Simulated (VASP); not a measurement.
# InGa2O (P-4m2) in VASP: single point with PBE

Aim: the single point of InGa2O with PBE.

Everything below comes from runs of VASP 6.6.1. Logs are shortened: lines on timing, memory, paths and dates and some standing lists are left out, and cuts for length are marked.

## (1) The cell of the first run

Symmetry: P-4m2, No. 115, tetragonal system. Conventional cell: a = 3.036 Å, b = 3.036 Å, c = 8.431 Å, α = 90.00°, β = 90.00°, γ = 90.00°. Within 4.0 Å of In (site symmetry -4m2) lie 4 In at 3.04 Å and 4 Ga at 3.19 Å. Within 2.7 Å of Ga (site symmetry 2mm) lie 2 O at 2.07 Å. O (site symmetry -4m2) has 4 Ga at 2.07 Å within 2.7 Å.

The cell was generated, and may not be a known phase.

## (2) Single point, PBE

INCAR

```
PREC = Accurate ; ENCUT = 600
EDIFF = 1E-6 ; ISMEAR = 0
SIGMA = 0.1 ; LREAL = F
LASPH = T ; NELM = 120
ALGO = Normal ; ISIF = 2
LWAVE = F ; LCHARG = F
GGA = PE ; NBANDS = 30
GGA_COMPAT = F
```

KPOINTS

```
regular mesh
0
Gamma
  14 14 8
```

POSCAR

```
InGa2O
1.0
    3.0362290486      0.0000000000      0.0000000000
    0.0000000000      3.0362290486      0.0000000000
    0.0000000000      0.0000000000      8.4314235176
In Ga O
1 2 1
Direct
    0.0000000000      0.0000000000      0.0000000000
    0.5000000000      0.0000000000      0.3333380788
    0.0000000000      0.5000000000      0.6666619212
    0.5000000000      0.5000000000      0.5000000000
```

Potentials or basis: VASP PAW PBE potentials, release 64 (In_d, Ga_d, O).

Launch:

```
$ cat potpaw_PBE.64/In_d/POTCAR potpaw_PBE.64/Ga_d/POTCAR potpaw_PBE.64/O/POTCAR > POTCAR
$ mpirun -np 1 vasp_std > vasp.out
```

OUTCAR:

```text
PREC = Accurate
   ENCUT = 600
   EDIFF = 1E-6
   ISMEAR = 0
   LREAL = F
   LASPH = T
   NELM = 120
   ISIF = 2
   GGA = PE

 ion  position               nearest neighbor table
   1  0.000  0.000  0.000-   2 3.19   3 3.19   3 3.19   2 3.19
   2  0.500  0.000  0.333-   4 2.07   4 2.07   1 3.19   1 3.19
   3  0.000  0.500  0.667-   4 2.07   4 2.07   1 3.19   1 3.19
   4  0.500  0.500  0.500-   2 2.07   3 2.07   2 2.07   3 2.07

  LATTYP: Found a simple tetragonal cell.
 ALAT       =     3.0362290486
 C/A-ratio  =     2.7769392172

  Lattice vectors:

 A1 = (   3.0362290486,   0.0000000000,   0.0000000000)
 A2 = (   0.0000000000,   3.0362290486,   0.0000000000)
 A3 = (   0.0000000000,   0.0000000000,   8.4314235176)

Analysis of symmetry for initial positions (statically):
=====================================================================
 Subroutine PRICEL returns:
 Original cell was already a primitive cell.

 Routine SETGRP: Setting up the symmetry group for a
 simple tetragonal supercell.

 Subroutine GETGRP returns: Found  8 space group operations
 (whereof  8 operations were pure point group operations)
 out of a pool of 16 trial point group operations.

The static configuration has the point symmetry D_2d.

Analysis of symmetry for dynamics (positions and initial velocities):
=====================================================================
 Subroutine PRICEL returns:
 Original cell was already a primitive cell.

 Routine SETGRP: Setting up the symmetry group for a
 simple tetragonal supercell.

 Subroutine GETGRP returns: Found  8 space group operations
 (whereof  8 operations were pure point group operations)
 out of a pool of 16 trial point group operations.

The dynamic configuration has the point symmetry D_2d.

 Subroutine INISYM returns: Found  8 space group operations
 (whereof  8 operations are pure point group operations),
 and found     1 'primitive' translations

----------------------------------------------------------------------------------------

                                     Primitive cell

  volume of cell :      77.7267

  direct lattice vectors                    reciprocal lattice vectors
     3.036229049  0.000000000  0.000000000     0.329355916  0.000000000  0.000000000
     0.000000000  3.036229049  0.000000000     0.000000000  0.329355916  0.000000000
     0.000000000  0.000000000  8.431423518     0.000000000  0.000000000  0.118603934

  length of vectors
     3.036229049  3.036229049  8.431423518     0.329355916  0.329355916  0.118603934

  position of ions in fractional coordinates (direct lattice)
     0.000000000  0.000000000  0.000000000
     0.500000000  0.000000000  0.333338079
     0.000000000  0.500000000  0.666661921
     0.500000000  0.500000000  0.500000000

  ion indices of the primitive-cell ions
   primitive index   ion index
                 1           1
                 2           2
                 3           3
                 4           4

----------------------------------------------------------------------------------------

 KPOINTS: regular mesh

Automatic generation of k-mesh.
 Grid dimensions read from file:
 generate k-points for:   14   14    8

 Generating k-lattice:

  Cartesian coordinates                     Fractional coordinates (reciprocal lattice)
     0.023525423  0.000000000  0.000000000     0.071428571  0.000000000  0.000000000
     0.000000000  0.023525423  0.000000000     0.000000000  0.071428571  0.000000000
     0.000000000  0.000000000  0.014825492     0.000000000  0.000000000  0.125000000

  Length of vectors
     0.023525423  0.023525423  0.014825492

  Shift w.r.t. Gamma in fractional coordinates (k-lattice)
     0.000000000  0.000000000  0.000000000

 Subroutine IBZKPT returns following result:
 ===========================================

 Found    180 irreducible k-points:

 Following reciprocal coordinates:
            Coordinates               Weight
  0.000000  0.000000  0.000000      1.000000
  0.071429  0.000000  0.000000      4.000000
  0.142857  0.000000  0.000000      4.000000
  0.214286  0.000000  0.000000      4.000000
  0.285714  0.000000  0.000000      4.000000
  0.357143  0.000000  0.000000      4.000000
[... 16 lines left out ...]
  0.285714  0.214286  0.000000      8.000000
  0.357143  0.214286  0.000000      8.000000
 [... further k-points ...]
   k-points           NKPTS =    180   k-points in BZ     NKDIM =    180   number of bands    NBANDS=     30
   number of dos      NEDOS =    301   number of ions     NIONS =      4
   total plane-waves  NPLWV =  40320
   dimension x,y,z NGX =    24 NGY =   24 NGZ =   70
   dimension x,y,z NGXF=    48 NGYF=   48 NGZF=  140
   ions per type =               1   2   1
   NGX,Y,Z   is equivalent  to a cutoff of  13.14, 13.14, 13.80 a.u.
   NGXF,Y,Z  is equivalent  to a cutoff of  26.28, 26.28, 27.60 a.u.
 SYSTEM =  unknown system
   PREC   = accura    normal or accurate (medium, high low for compatibility)
   ISTART =      0    job   : 0-new  1-cont  2-samecut
   ICHARG =      2    charge: 1-file 2-atom 10-const
   ISPIN  =      1    spin polarized calculation?
   LNONCOLLINEAR =      F non collinear calculations
   LSORBIT =      F    spin-orbit coupling
   LASPH  =      T    aspherical Exc in radial PAW
   ENCUT  =  600.0 eV  44.10 Ry    6.64 a.u.   6.06  6.06 16.84*2*pi/ulx,y,z
   NELM   =    120;   NELMIN=  2; NELMDL= -5     # of ELM steps
   EDIFF  = 0.1E-05   stopping-criterion for ELM
   LREAL  =      F    real-space projection
   EDIFFG = 0.1E-04   stopping-criterion for IOM
   NSW    =      0    number of steps for IOM
   IBRION =     -1    ionic relax: 0-MD 1-quasi-New 2-CG
   NFREE  =      0    steps in history (QN), initial steepest desc. (CG)
   ISIF   =      2    stress and relaxation
   ISYM   =      2    0-nonsym 1-usesym 2-fastsym
   POTIM  = 0.5000    time-step for ionic-motion
   TEBEG  =    0.0;   TEEND  =   0.0 temperature during run
   PSTRESS=    0.0 pullay stress
   NELECT =      45.0000    total number of electrons
   NUPDOWN=      -1.0000    fix difference up-down
   EMIN   =  10.00;   EMAX   =-10.00  energy-range for DOS
   EFERMI =   0.00;   METHOD = LEGACY
   ISMEAR =     0;   SIGMA  =   0.10  broadening in eV -4-tet -1-fermi 0-gaus
   EFERMI_NEDOS =   21; number of points for ismear=-14 and -15
   IALGO  =     38    algorithm
   IMIX   =      4    mixing-type and parameters
     AMIX     =   0.40;   BMIX     =  1.00
     AMIX_MAG =   1.60;   BMIX_MAG =  1.00
  volume/ion in A,a.u.               =      19.43       131.13
  Fermi-wavevector in a.u.,A,eV,Ry     =   1.364444  2.578425 25.330063  1.861707
  Thomas-Fermi vector in A             =   2.490759
   LORBIT       =      0    0 simple, 1 ext, 2 COOP (PROOUT), +10 PAW based schemes
   GGA     = PE    functional components
   LHFCALC =     F    Hartree Fock is set to
   AEXX    =    0.0000 exact exchange contribution
   IVDW    =     0    specifies the selected vdW correction
   LEPSILON=     F    determine dielectric tensor
   LRPA    =     F    only Hartree local field effects (RPA)
 non-spin polarized calculation
 Gauss-broadening in eV      SIGMA  =   0.10
  energy-cutoff  :      600.00
  volume of cell :       77.73
 maximum number of plane-waves:      2632
   NGX = 13   NGY = 13   NGZ = 33

 number of electron      45.0000026 magnetization

 Free energy of the ion-electron system (eV)
  ---------------------------------------------------
  ext. energy  EPLUGINS =         0.00000000
  ---------------------------------------------------
  free energy    TOTEN  =       -15.57912044 eV

  energy without entropy =      -15.57463216  energy(sigma->0) =      -15.57687630

 E-fermi :   5.3913     XC(G=0): -10.2417

 val. band max:        5.3869047921   @ k =   0.5000   0.2857   0.5000
 cond. band min:       5.4124913918   @ k =   0.4286   0.3571   0.0000
 fundamental gap:      0.0255865997
 Fermi energy:         5.3913269914

 k-point     1 :       0.0000    0.0000    0.0000
  band No.  band energies     occupation
      1     -14.6448      2.00000
      2      -9.6920      2.00000
      3      -9.5992      2.00000
      4      -9.5696      2.00000
      5      -9.5022      2.00000
      6      -9.5022      2.00000
[... 22 lines left out ...]
     29      13.6088      0.00000
     30      15.0815      0.00000

 k-point     2 :       0.0714    0.0000    0.0000
  band No.  band energies     occupation
      1     -14.6278      2.00000
      2      -9.6848      2.00000
      3      -9.5847      2.00000
      4      -9.5683      2.00000
      5      -9.5115      2.00000
      6      -9.5016      2.00000
[... 22 lines left out ...]
     29      13.6235      0.00000
     30      14.9190      0.00000

 k-point     3 :       0.1429    0.0000    0.0000
  band No.  band energies     occupation
      1     -14.5799      2.00000
      2      -9.6664      2.00000
      3      -9.5817      2.00000
      4      -9.5374      2.00000
      5      -9.5090      2.00000
      6      -9.5002      2.00000
[... 22 lines left out ...]
     29      13.5545      0.00000
     30      14.4986      0.00000

 k-point     4 :       0.2143    0.0000    0.0000
  band No.  band energies     occupation
      1     -14.5096      2.00000
      2      -9.6450      2.00000
      3      -9.5888      2.00000
      4      -9.5041      2.00000
      5      -9.4987      2.00000
      6      -9.4902      2.00000
[... 616 lines left out ...]
     29      11.9752      0.00000
     30      11.9892      0.00000

 k-point    23 :       0.2857    0.2143    0.0000
  band No.  band energies     occupation
      1     -14.3113      2.00000
      2      -9.5759      2.00000
      3      -9.5313      2.00000
      4      -9.5171      2.00000
      5      -9.4912      2.00000
      6      -9.4802      2.00000
[... 22 lines left out ...]
     29      10.9282      0.00000
     30      12.4856      0.00000

 k-point    24 :       0.3571    0.2143    0.0000
  band No.  band energies     occupation
      1     -14.2444      2.00000
      2      -9.5755      2.00000
      3      -9.5313      2.00000
      4      -9.5113      2.00000
      5      -9.4994      2.00000
      6      -9.4846      2.00000
[... 22 lines left out ...]
     29      11.1662      0.00000
     30      13.0171      0.00000

 [... further k-points ...]

------------------------ aborting loop because EDIFF is reached ----------------------------------------

  FORCE on cell =-STRESS in cart. coord.  units (eV):
  Direction    XX          YY          ZZ          XY          YZ          ZX
  --------------------------------------------------------------------------------------
  -------------------------------------------------------------------------------------
  Total        0.0543433      0.0543433      0.0884388      0.0000000      0.0000000      0.0000000
  in kB        1.1201777      1.1201777      1.8229870      0.0000000      0.0000000      0.0000000
  external PRESSURE =       1.3544474 kB  Pullay stress =       0.0000000 kB

 VOLUME and BASIS-vectors are now :
 -----------------------------------------------------------------------------
  energy-cutoff  :      600.00
  volume of cell :       77.73
      direct lattice vectors                 reciprocal lattice vectors
     3.036229049  0.000000000  0.000000000     0.329355916  0.000000000  0.000000000
     0.000000000  3.036229049  0.000000000     0.000000000  0.329355916  0.000000000
     0.000000000  0.000000000  8.431423518     0.000000000  0.000000000  0.118603934

 POSITION                                       TOTAL-FORCE (eV/Angst)
 -----------------------------------------------------------------------------------
      0.00000      0.00000      0.00000         0.000000     -0.000000      0.000000
      1.51811      0.00000      2.81051        -0.000000     -0.000000     -0.059492
      0.00000      1.51811      5.62091         0.000000     -0.000000      0.059492
      1.51811      1.51811      4.21571         0.000000      0.000000      0.000000
 -----------------------------------------------------------------------------------
    total drift:                                0.000000      0.000000      0.000000

  FREE ENERGIE OF THE ION-ELECTRON SYSTEM (eV)
  ---------------------------------------------------
  free  energy   TOTEN  =       -15.5791204419 eV

  energy  without entropy=      -15.5746321627  energy(sigma->0) =      -15.57687630
```

Wall time 9.6 min (1 thread of Oxide Virtual Turin-like, shared host); peak memory 0.53 GiB.

What came out:

```
Free energy            : -15.5791 eV
Pressure               : 0.1 GPa
Largest force          : 0.059 eV/Å
Band gap on the k mesh : zero (an odd number of electrons rules out a gap without spin polarisation)
```

Forces in eV/Å, atoms in the order of the input:
```
In   0.000  0.000  0.000
Ga   0.000  0.000 -0.059
Ga   0.000  0.000  0.059
O    0.000  0.000  0.000
```

Levels at points of the mesh, in eV from the Fermi level:
| k point | band 18 | band 19 | band 20 | band 21 | band 22 | band 23 | band 24 | band 25 | band 26 | band 27 |
| --- | --- | --- | --- | --- | --- | --- | --- | --- | --- | --- |
| (0.00, 0.00, 0.00) | -8.63 | -4.76 | -3.93 | -3.93 | -3.77 | 2.13 | 2.17 | 7.43 | 7.43 | 7.84 |
| (0.50, 0.00, 0.00) | -6.75 | -4.58 | -3.62 | -3.61 | -3.20 | -0.65 | 0.36 | 0.99 | 3.08 | 6.12 |
| (0.50, 0.50, 0.00) | -6.51 | -5.66 | -1.40 | -0.90 | -0.90 | 0.33 | 1.10 | 1.42 | 1.42 | 2.04 |
| (0.00, 0.00, 0.50) | -7.19 | -6.73 | -3.93 | -3.93 | -1.52 | -0.69 | 5.22 | 6.09 | 7.04 | 7.04 |
| (0.50, 0.00, 0.50) | -6.80 | -4.93 | -3.62 | -3.13 | -2.02 | -1.78 | -1.04 | 2.30 | 3.57 | 4.90 |
| (0.50, 0.50, 0.50) | -6.51 | -5.66 | -0.97 | -0.97 | -0.92 | -0.86 | 1.66 | 1.66 | 2.33 | 2.54 |

Caveat: spin-orbit coupling is left out, which moves the levels of the heavy elements.

The gap in the log of VASP goes by the Fermi energy; the results here count the filled bands.